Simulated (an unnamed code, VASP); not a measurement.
**AlHF2: VASP beside the unnamed code**

```
CELL_PARAMETERS angstrom
3.51222 0.00000 0.00000
-1.75611 3.04167 0.00000
0.00000 0.00000 3.35818
ATOMIC_POSITIONS crystal
Al 0.00000 0.00000 0.00000
H 0.00000 0.00000 0.50000
F 0.33333 0.66667 0.14820
F 0.66667 0.33333 0.85180
```

Change from the starting cell: species swapped into the LiHfSe2 type (P-3m1, No. 164).

Alike in both runs: functional PBE; k mesh 6 × 6 × 4; occupations gaussian, width 0.1 eV; collinear spin.

The unnamed code relaxed the structure, and its values are those at the end. VASP's run is a single point on that final structure, the one shown.

|  | VASP | unnamed code |
| --- | --- | --- |
| version | VASP 6.6.1 | unnamed code |
| potentials or method | VASP PAW PBE potentials, release 64 (Al, H, F) | scalar-relativistic, plane waves, PAW |
| plane-wave cutoff (eV) | 600 | 420 |
| valence electrons in the cell | 18 | 18 |

The unnamed code gave:

- gap on the k mesh at the Fermi level (eV): 3.63
- least direct gap on the mesh (eV): 3.72
- pressure (GPa): 0.0
- net moment per atom (μB): 0.00

Which values does VASP return?

gap on the k mesh at the Fermi level (eV): 3.61; least direct gap on the mesh (eV): 3.69; pressure (GPa): -0.4; net moment per atom (μB): 0.00.

The unnamed code's warnings: seeded moment not kept.

The k mesh is coarse, so the values compare programs but aren't converged.

Run times:

|  | VASP | unnamed code |
| --- | --- | --- |
| wall time | not given | 28 s |
| run on | 1 core | 1 thread |
| processor | Intel Xeon 8259CL | Intel Xeon Platinum 8488C (Sapphire Rapids) |
| launch command | `mpirun -np 1 vasp_std > vasp.out` | `dft run input.yaml --threads 1 --pin off --max-ram 2560MiB --backend cpu --events-out ev --progress --plain --runs-dir out` |

Each run was timed once on a shared host, so it is rough. The unnamed code's time covers its whole relaxation, of 18 steps. The unnamed code was a development build.
